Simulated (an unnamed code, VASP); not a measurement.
## Hf2Pd2Se2Br2O3: VASP beside the unnamed code

File INCAR:

```
  PREC = Accurate
  ENCUT = 600
  EDIFF = 1E-6
  ISMEAR = -1
  SIGMA = 0.05
  LREAL = False
  LASPH = True
  NELM = 120
  ALGO = Normal
  ISIF = 2
  LWAVE = False
  LCHARG = True
  GGA = B5
  ALDAX = 1.0
  AGGAX = 1.0
  AGGAC = 1.0
  ALDAC = 0.0
  LELF = True
  LVHAR = True
  NBANDS = 53
  GGA_COMPAT = False
```

File KPOINTS:

```
regular mesh
0
Gamma
  5 5 4
```

Contents of POSCAR:

```
Hf2Pd2Se2Br2O3
1.0
    5.7606900000      0.0049600000     -0.0028600000
   -0.5275000000      5.8466400000      0.0341300000
   -1.4843500000     -0.9264200000      6.6458600000
Hf Pd Se Br O
2 2 2 2 3
Direct
    0.7454000000      0.3960200000      0.3498900000
    0.2876300000      0.4532200000      0.5940100000
    0.9085400000      0.1329400000      0.8484900000
    0.2524900000      0.9032300000      0.3587400000
    0.6346900000      0.4035500000      0.9371600000
    0.6259700000      0.7817400000      0.5302300000
    0.8527300000      0.9908900000      0.1535500000
    0.2252600000      0.8208400000      0.8622300000
    0.9604000000      0.2892500000      0.5902600000
    0.4323300000      0.2452400000      0.4086400000
    0.0745700000      0.5830800000      0.3668200000
```

The input input.yaml:

```yaml
crystal:
  lattice:
    - [5.76069, 0.00496, -0.00286]
    - [-0.5275, 5.84664, 0.03413]
    - [-1.48435, -0.92642, 6.64586]
  atoms:
    - { symbol: Hf, position: [0.7454, 0.39602, 0.34989] }
    - { symbol: Hf, position: [0.28763, 0.45322, 0.59401] }
    - { symbol: Pd, position: [0.90854, 0.13294, 0.84849] }
    - { symbol: Pd, position: [0.25249, 0.90323, 0.35874] }
    - { symbol: Se, position: [0.63469, 0.40355, 0.93716] }
    - { symbol: Se, position: [0.62597, 0.78174, 0.53023] }
    - { symbol: Br, position: [0.85273, 0.99089, 0.15355] }
    - { symbol: Br, position: [0.22526, 0.82084, 0.86223] }
    - { symbol: O, position: [0.9604, 0.28925, 0.59026] }
    - { symbol: O, position: [0.43233, 0.24524, 0.40864] }
    - { symbol: O, position: [0.07457, 0.58308, 0.36682] }
hamiltonian:
  xc: blyp
  pseudopotentials: { kind: paw }
kpoints:
  mp_grid: { grid: [5, 5, 4] }
  band_path:
    path:
      - [[0.5, 0.0, 0.0], [0.0, 0.0, 0.0], [0.0, -0.5, 0.0]]
      - [[0.5, -0.5, 0.0], [0.0, 0.0, 0.0], [0.0, 0.5, -0.5]]
      - [[0.5, 0.5, -0.5], [0.0, 0.0, 0.0], [0.0, 0.0, -0.5]]
      - [[0.5, 0.0, -0.5], [0.0, 0.0, 0.0]]
    npoints: 10
scf:
  occupations: { method: fermi_dirac, width: 0.05 }
  n_extra_bands: 27
output:
  forces: true
  stress: true
  eigenvalues: true
  fatbands: false
```

Alike in both runs: functional BLYP; k mesh 5 × 5 × 4; occupations fermi-dirac, width 0.05 eV; no spin polarisation.

```csv
,VASP,unnamed code
version,VASP 6.6.1,unnamed code
potentials or method,"VASP PAW PBE potentials, release 64 (Hf_pv, Pd, Se, Br, O)",unnamed-code PAW
plane-wave cutoff (eV),600,420
valence electrons in the cell,84,152
task,single point,band structure
```

The unnamed code gave:

```
gap on the k mesh at the Fermi level (eV)                     : 0.24
least direct gap on the mesh (eV)                             : 0.49
pressure (GPa)                                                : 4.2
traceless stress, the component that is largest in VASP (GPa) : -0.43
rms of the force components (eV/Å)                            : 0.101
```

Problem. Estimate VASP's values.

Solution. gap on the k mesh at the Fermi level (eV): 0.23; least direct gap on the mesh (eV): 0.48; pressure (GPa): 3.9; traceless stress, the component that is largest in VASP (GPa): -0.42; rms of the force components (eV/Å): 0.105.

VASP's potentials were made for PBE, not for BLYP. Atom by atom the forces differ by 0.053 eV/Å (rms over components). With one functional, cell and mesh, what is left measures potentials, basis and numerics. VASP's potentials hold 84 valence electrons a cell and the unnamed code's 152, so a difference there can come from the potentials and not from the codes.

Spin-orbit coupling is off throughout.

How long it took:

|  | VASP | unnamed code |
| --- | --- | --- |
| wall time | not given | 34 s |
| run on | 1 core | 8 threads |
| processor | virtual AMD Turin | Arm Neoverse V2 |
| launch command | `mpirun -np 1 vasp_std > vasp.out` | `dft run input.yaml --threads 8 --pin off --max-ram 20480MiB --backend cpu --events-out ev --progress --plain --runs-dir out` |

Each run was timed once on a host shared with other jobs, which can slow it. A time includes anything else that the run computed. The unnamed code was a development build.
